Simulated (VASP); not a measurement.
# Ti3H2 (Pm-3m) in VASP: notebook, part 2 of 2

VASP 6.6.1.

## Step 3: Relaxation of cell and atoms, PBE

This run uses another cell than the first one, of 12.27 Å³/atom.

INCAR reads:

```
PREC = Accurate
ENCUT = 500
EDIFF = 1E-7
ISMEAR = 0
SIGMA = 0.2
LREAL = F
LASPH = T
NELM = 120
ALGO = Normal
ISIF = 3
LWAVE = F
LCHARG = F
GGA = PE
IBRION = 2
NSW = 36
EDIFFG = -0.08
GGA_COMPAT = F
NELMIN = 4
```

KPOINTS reads:

```
Automatic mesh
0
Gamma
  4 4 4
```

POSCAR reads:

```
Ti3H2
1.0
    3.9440549300      0.0000000000      0.0000000000
    0.0000000000      3.9440549300      0.0000000000
    0.0000000000      0.0000000000      3.9440549300
Ti H
3 2
Direct
    0.0000000000      0.5000000000      0.5000000000
    0.5000000000      0.0000000000      0.5000000000
    0.5000000000      0.5000000000      0.0000000000
    0.0000000000      0.0000000000      0.0000000000
    0.5000000000      0.5000000000      0.5000000000
```

Potentials or basis: VASP PAW PBE potentials, release 64 (Ti_sv, H).

Run with:

```bash
cat potpaw_PBE.64/Ti_sv/POTCAR potpaw_PBE.64/H/POTCAR > POTCAR
mpirun -np 1 vasp_std > vasp.out
```

OUTCAR:

```text
PREC = Accurate
   ENCUT = 500
   EDIFF = 1E-7
   ISMEAR = 0
   LREAL = F
   LASPH = T
   NELM = 120
   ISIF = 3
   GGA = PE
   IBRION = 2
   NSW = 36
   EDIFFG = -0.08
   NELMIN = 4

 ion  position               nearest neighbor table
   1  0.000  0.500  0.500-   2 2.79   3 2.79   3 2.79   2 2.79   2 2.79   3 2.79   3 2.79   2 2.79

   2  0.500  0.000  0.500-   1 2.79   3 2.79   3 2.79   1 2.79   3 2.79   3 2.79   1 2.79   1 2.79

   3  0.500  0.500  0.000-   1 2.79   2 2.79   1 2.79   2 2.79   2 2.79   2 2.79   1 2.79   1 2.79

   4  0.000  0.000  0.000-
   5  0.500  0.500  0.500-

  LATTYP: Found a simple cubic cell.
 ALAT       =     3.9440549300

  Lattice vectors:

 A1 = (   3.9440549300,   0.0000000000,   0.0000000000)
 A2 = (   0.0000000000,   3.9440549300,   0.0000000000)
 A3 = (   0.0000000000,   0.0000000000,   3.9440549300)

Analysis of symmetry for initial positions (statically):
=====================================================================
 Subroutine PRICEL returns:
 Original cell was already a primitive cell.

 Routine SETGRP: Setting up the symmetry group for a
 simple cubic supercell.

 Subroutine GETGRP returns: Found 48 space group operations
 (whereof 48 operations were pure point group operations)
 out of a pool of 48 trial point group operations.

The static configuration has the point symmetry O_h .

Analysis of symmetry for dynamics (positions and initial velocities):
=====================================================================
 Subroutine PRICEL returns:
 Original cell was already a primitive cell.

[... 171 lines left out ...]
      0.00000      1.97203      1.97203         0.000000      0.000000      0.000000
      1.97203      0.00000      1.97203         0.000000      0.000000      0.000000
      1.97203      1.97203      0.00000         0.000000      0.000000      0.000000
      0.00000      0.00000      0.00000         0.000000      0.000000      0.000000
      1.97203      1.97203      1.97203         0.000000      0.000000      0.000000
 -----------------------------------------------------------------------------------
    total drift:                                0.000000      0.000000     -0.000000

  FREE ENERGIE OF THE ION-ELECTRON SYSTEM (eV)
  ---------------------------------------------------
  free  energy   TOTEN  =       -28.3532218190 eV

  energy  without entropy=      -28.2517657443  energy(sigma->0) =      -28.30249378

--------------------------------------- Ionic step        2  -------------------------------------------

 number of electron      37.9999985 magnetization

 Free energy of the ion-electron system (eV)
  ---------------------------------------------------
  ext. energy  EPLUGINS =         0.00000000
  ---------------------------------------------------
  free energy    TOTEN  =       -28.35720741 eV

  energy without entropy =      -28.25794968  energy(sigma->0) =      -28.30757855

 E-fermi :   7.4762     XC(G=0): -11.1218

 val. band max:        7.4672380636   @ k =   0.5000   0.0000   0.0000
 cond. band min:       7.5087768807   @ k =   0.5000   0.5000   0.2500
 fundamental gap:      0.0415388171
 Fermi energy:         7.4762158807

 k-point     1 :       0.0000    0.0000    0.0000
  band No.  band energies     occupation
      1     -49.2766      2.00000
      2     -49.0600      2.00000
      3     -49.0600      2.00000
      4     -25.8142      2.00000
      5     -25.8142      2.00000
      6     -25.8142      2.00000
[... 249 lines left out ...]
     22       8.8013      0.00000
     23       8.8013      0.00000

------------------------ aborting loop because EDIFF is reached ----------------------------------------

  FORCE on cell =-STRESS in cart. coord.  units (eV):
  Direction    XX          YY          ZZ          XY          YZ          ZX
  --------------------------------------------------------------------------------------
  -------------------------------------------------------------------------------------
  Total        0.0284940      0.0284940      0.0284940     -0.0000000     -0.0000000      0.0000000
  in kB        0.7558138      0.7558138      0.7558138     -0.0000000     -0.0000000      0.0000000
  external PRESSURE =       0.7558138 kB  Pullay stress =       0.0000000 kB

 VOLUME and BASIS-vectors are now :
 -----------------------------------------------------------------------------
  energy-cutoff  :      500.00
  volume of cell :       60.40
      direct lattice vectors                 reciprocal lattice vectors
     3.923583922  0.000000000  0.000000000     0.254869023  0.000000000 -0.000000000
    -0.000000000  3.923583922 -0.000000000     0.000000000  0.254869023 -0.000000000
     0.000000000  0.000000000  3.923583922     0.000000000  0.000000000  0.254869023

 POSITION                                       TOTAL-FORCE (eV/Angst)
 -----------------------------------------------------------------------------------
      0.00000      1.96179      1.96179        -0.000000      0.000000      0.000000
      1.96179      0.00000      1.96179         0.000000      0.000000      0.000000
      1.96179      1.96179     -0.00000         0.000000      0.000000      0.000000
      0.00000      0.00000      0.00000         0.000000     -0.000000      0.000000
      1.96179      1.96179      1.96179         0.000000     -0.000000      0.000000
 -----------------------------------------------------------------------------------
    total drift:                                0.000000      0.000000     -0.000000

  FREE ENERGIE OF THE ION-ELECTRON SYSTEM (eV)
  ---------------------------------------------------
  free  energy   TOTEN  =       -28.3572074148 eV

  energy  without entropy=      -28.2579496815  energy(sigma->0) =      -28.30757855

 reached required accuracy - stopping structural energy minimisation
```

Run time: 38 s. Hardware: 1 thread of Intel Xeon 8481C, shared host; peak memory 0.17 GiB.

Results:

| Item | Value |
| --- | --- |
| Free energy | -28.3572 eV |
| Relaxed volume | 12.08 Å³/atom |
| Relaxed cell | a = 3.924 Å, b = 3.924 Å, c = 3.924 Å, α = 90.00°, β = 90.00°, γ = 90.00° |
| Space group after relaxing (to 0.1 Å) | Pm-3m (No. 221) |
| Energy gained by relaxing | 0.8 meV/atom |
| Ionic steps | 2 |
| Pressure after relaxing | 0.1 GPa |
| Band gap on the k mesh | zero (bands 19 and 20 overlap by 0.88 eV) |

Step by step:
| step | energy change (eV) | largest force (eV/Å) | pressure (GPa) | volume (Å³) |
| --- | --- | --- | --- | --- |
| 1 | 0.0000 | 0.0000 | -1.40 | 61.35 |
| 2 | -0.0040 | 0.0000 | 0.08 | 60.40 |

Final structure:
```
CELL_PARAMETERS angstrom
3.92358 0.00000 0.00000
0.00000 3.92358 0.00000
0.00000 0.00000 3.92358
ATOMIC_POSITIONS crystal
Ti 0.00000 0.50000 0.50000
Ti 0.50000 0.00000 0.50000
Ti 0.50000 0.50000 0.00000
H 0.00000 0.00000 0.00000
H 0.50000 0.50000 0.50000
```

Levels at points of the mesh, in eV from the Fermi level:
| k point | band 15 | band 16 | band 17 | band 18 | band 19 | band 20 | band 21 | band 22 | band 23 |
| --- | --- | --- | --- | --- | --- | --- | --- | --- | --- |
| (0.00, 0.00, 0.00) | -1.47 | -1.47 | -1.47 | -1.45 | -1.45 | 2.10 | 2.10 | 2.10 | 2.94 |
| (0.50, 0.00, 0.00) | -2.49 | -1.08 | -0.51 | -0.51 | -0.01 | 0.23 | 0.23 | 0.93 | 1.30 |
| (0.50, 0.50, 0.00) | -2.17 | -2.17 | -0.81 | -0.36 | -0.31 | -0.31 | 0.58 | 0.58 | 1.48 |
| (0.50, 0.50, 0.50) | -2.47 | -2.47 | -2.47 | 0.57 | 0.57 | 0.57 | 1.33 | 1.33 | 1.33 |

Caveat: the k points lie up to 0.40 Å⁻¹ apart in the final cell, too coarse for converged energies and pressures of a metal.

The gap in the log of VASP goes by the Fermi energy; the results here count the filled bands.